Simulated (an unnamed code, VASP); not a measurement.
Two plane-wave programs on NaSe3

File INCAR:

```
SYSTEM = NaSe3
  PREC = Accurate
  ENCUT = 520
  EDIFF = 1E-7
  ISMEAR = 0
  SIGMA = 0.1
  LREAL = .False.
  LASPH = .True.
  NELM = 80
  ALGO = Normal
  ISIF = 2
  LWAVE = .False.
  LCHARG = .False.
  GGA = PE
  NBANDS = 35
```

Contents of KPOINTS:

```
regular mesh
0
Gamma
  4 4 4
  0 0 0
```

POSCAR

```
NaSe3
1.0
    4.0682207800      2.3487883600      6.6433767100
   -4.0682207800      2.3487883600      6.6433767100
    0.0000000000     -4.6975767200      6.6433767100
Na Se
2 6
Direct
    0.5000000000      0.5000000000      0.5000000000
    0.0000000000      0.0000000000      0.0000000000
    0.8208331900      0.2500000000      0.6791668100
    0.6791668100      0.8208331900      0.2500000000
    0.2500000000      0.6791668100      0.8208331900
    0.1791668100      0.7500000000      0.3208331900
    0.3208331900      0.1791668100      0.7500000000
    0.7500000000      0.3208331900      0.1791668100
```

Input for the unnamed code:

```yaml
crystal:
  lattice:
    - [4.06822078, 2.34878836, 6.64337671]
    - [-4.06822078, 2.34878836, 6.64337671]
    - [0.0, -4.69757672, 6.64337671]
  atoms:
    - { symbol: Na, position: [0.5, 0.5, 0.5] }
    - { symbol: Na, position: [0.0, 0.0, 0.0] }
    - { symbol: Se, position: [0.82083319, 0.25, 0.67916681] }
    - { symbol: Se, position: [0.67916681, 0.82083319, 0.25] }
    - { symbol: Se, position: [0.25, 0.67916681, 0.82083319] }
    - { symbol: Se, position: [0.17916681, 0.75, 0.32083319] }
    - { symbol: Se, position: [0.32083319, 0.17916681, 0.75] }
    - { symbol: Se, position: [0.75, 0.32083319, 0.17916681] }
basis:
  ecutwfc: 420
kpoints:
  mp_grid: { grid: [4, 4, 4] }
hamiltonian:
  xc: pbe
scf:
  occupations: { method: gaussian, width: 0.1 }
  lower_state_search: "off"
output:
  forces: true
  stress: true
  eigenvalues: true
```

Alike in both runs: task single point; functional PBE; k mesh 4 × 4 × 4; occupations gaussian, width 0.1 eV; no spin polarisation.

|  | VASP | unnamed code |
| --- | --- | --- |
| version | VASP 6.6.1 | unnamed code |
| potentials or method | VASP PAW PBE potentials, release 64 (Na_pv, Se) | scalar-relativistic, plane waves, PAW |
| plane-wave cutoff (eV) | 520 | 420 |
| valence electrons in the cell | 50 | 114 |

The unnamed code gave:

- gap on the k mesh at the Fermi level (eV): none
- pressure (GPa): -2.6
- traceless stress, the component that is largest in VASP (GPa): -0.36
- rms of the force components (eV/Å): 0.103

Estimate VASP's values.

gap on the k mesh at the Fermi level (eV): none; pressure (GPa): -2.6; traceless stress, the component that is largest in VASP (GPa): -0.36; rms of the force components (eV/Å): 0.102.

Atom by atom the forces differ by 0.000 eV/Å (rms over components). A gap of «none» marks a metal or a gap that the smearing closes. VASP's potentials hold 50 valence electrons a cell and the unnamed code's 114, so a difference there can come from the potentials and not from the codes.

Run times:

|  | unnamed code | VASP |
| --- | --- | --- |
| wall time | 19 s | not given |
| run on | 1 thread | 1 core |
| processor | Intel Xeon at 2.7 GHz | Intel Xeon 6975P-C (Granite Rapids) |
| launch command | `dft run input.yaml --threads 1 --pin off --max-ram 2560MiB --backend cpu --events-out ev --progress --plain --runs-dir out` | `mpirun -np 1 vasp_std > vasp.out` |

Each run was timed once on a shared host, so it is rough. A run may also have computed things that aren't shown. The unnamed code was a development build.
